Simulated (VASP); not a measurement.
Wanted: the native input for a VASP 6.6.1 run.

| Quantity | Value |
| --- | --- |
| Task | single point |
| Functional | PBE |
| Potentials or basis | VASP PAW PBE potentials, release 64 (O, Yb, Be) |
| Cutoff | 520 eV |
| k mesh | 7 × 7 × 3 |
| Occupations | fermi-dirac, width 0.1 eV |
| Spin | collinear spin, ferromagnetic start |
| Starting moments | [0.0, 0.0, 1.0, 1.0, 0.0, 0.0] μB |
| Dipole correction | no |
| k mesh for the DOS | 11 × 11 × 5 |
| Occupations for the DOS | tetrahedron |
| Further INCAR settings | ALGO = Normal; EDIFF = 1e-07 |

The system is YbBeO.

```
CELL_PARAMETERS angstrom
3.36368 0.00000 0.00000
0.00000 3.36368 0.00000
0.00000 0.00000 7.63326
ATOMIC_POSITIONS crystal
O 0.00000 0.00000 0.00000
O 0.50000 0.50000 0.00000
Yb 0.00000 0.50000 0.13110
Yb 0.50000 0.00000 0.86890
Be 0.00000 0.50000 0.66990
Be 0.50000 0.00000 0.33010
```

The input as run:

POSCAR

```
YbBeO
1.0
    3.3636850000      0.0000000000      0.0000000000
    0.0000000000      3.3636850000      0.0000000000
    0.0000000000      0.0000000000      7.6332640000
O Yb Be
2 2 2
Direct
    0.0000000000      0.0000000000      0.0000000000
    0.5000000000      0.5000000000      0.0000000000
    0.0000000000      0.5000000000      0.1311000000
    0.5000000000      0.0000000000      0.8689000000
    0.0000000000      0.5000000000      0.6699000000
    0.5000000000      0.0000000000      0.3301000000
```

INCAR.step1

```
SYSTEM = YbBeO
  ALGO = Normal
  EDIFF = 1E-7
  ENCUT = 520
  GGA = PE
  ISIF = 2
  ISMEAR = -1
  ISPIN = 2
  LASPH = .True.
  LCHARG = .True.
  LMAXMIX = 6
  LREAL = .False.
  LWAVE = .False.
  MAGMOM = 0 0 1 1 0 0
  NBANDS = 45
  NELM = 150
  PREC = Accurate
  SIGMA = 0.1
```

KPOINTS.step1

```
k-points
0
Gamma
  7 7 3
  0 0 0
```

INCAR.step2

```
SYSTEM = YbBeO
  ALGO = Normal
  EDIFF = 1E-7
  ENCUT = 520
  GGA = PE
  ICHARG = 11
  ISIF = 2
  ISMEAR = -5
  ISPIN = 2
  LASPH = .True.
  LCHARG = .False.
  LMAXMIX = 6
  LORBIT = 10
  LREAL = .False.
  LWAVE = .False.
  MAGMOM = 0 0 1 1 0 0
  NEDOS = 1001
  NELM = 150
  PREC = Accurate
  SIGMA = 0.1
```

KPOINTS.step2

```
k-points
0
Gamma
  11 11 5
  0 0 0
```

Potentials or basis: VASP PAW PBE potentials, release 64 (O, Yb, Be).

The run is started by

```sh
$ cat potpaw_PBE.64/O/POTCAR potpaw_PBE.64/Yb/POTCAR potpaw_PBE.64/Be/POTCAR > POTCAR
$ cp INCAR.step1 INCAR
$ cp KPOINTS.step1 KPOINTS
$ mpirun -np 1 vasp_std > vasp.out
$ cp INCAR.step2 INCAR
$ cp KPOINTS.step2 KPOINTS
$ mpirun -np 1 vasp_std > vasp.out
```

Results of the run:

| Property | Result |
| --- | --- |
| Net moment | -0.48 μB per cell |
| Site moments | O -0.02; Yb -0.15; Be +0.01 μB |
| Valence electrons inside the program's atomic spheres | O 5.28; Yb 23.21; Be 0.76 |

Wall time 13 min on 1 thread of Intel(R) Xeon(R) 6975P-C (Granite Rapids), with other jobs on the host, peak memory 0.47 GiB.
